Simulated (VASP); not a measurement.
A run of VASP 6.6.1:

Contents of INCAR:

```
SYSTEM = ZnS
PREC     = Accurate       ! precision mode
ENCUT    = 500            ! plane-wave cutoff, eV
EDIFF    = 1E-6           ! SCF threshold, eV
ISMEAR   = 0              ! smearing method
SIGMA    = 0.1            ! smearing width, eV
LREAL    = .False.        ! projectors in reciprocal space
LASPH    = .True.         ! aspherical terms in the spheres
NELM     = 120            ! most SCF steps
ALGO     = Normal         ! electronic algorithm
ISIF     = 2              ! what is computed and relaxed
LWAVE    = .False.        ! write WAVECAR
LCHARG   = .True.         ! write CHGCAR
GGA      = PE             ! functional
IVDW     = 12             ! dispersion correction
LELF     = .True.         ! ELF
LVHAR    = .True.       
NBANDS   = 16             ! bands
GGA_COMPAT= .False.
```

The input KPOINTS:

```
Automatic mesh
0
Gamma
  6 6 6
  0 0 0
```

POSCAR

```
ZnS
1.0
    0.0000000000      2.6936828800      2.6936828800
    2.6936828800      0.0000000000      2.6936828800
    2.6936828800      2.6936828800      0.0000000000
Zn S
1 1
Direct
    0.0000000000      0.0000000000      0.0000000000
    0.7500000000      0.7500000000      0.7500000000
```

Potentials or basis: VASP PAW PBE potentials, release 64 (Zn, S).

Launch:

```sh
$ cat potpaw_PBE.64/Zn/POTCAR potpaw_PBE.64/S/POTCAR > POTCAR
$ mpirun -np 1 vasp_std > vasp.out
```

Hardware: 1 thread of Intel Xeon 8481C (shared host).

Q: Estimate the wall time of this run.

A: It took 11 s on 1 thread of Intel Xeon 8481C (shared host), peak memory 0.16 GiB. Counts: scf iterations 12, k points 16.
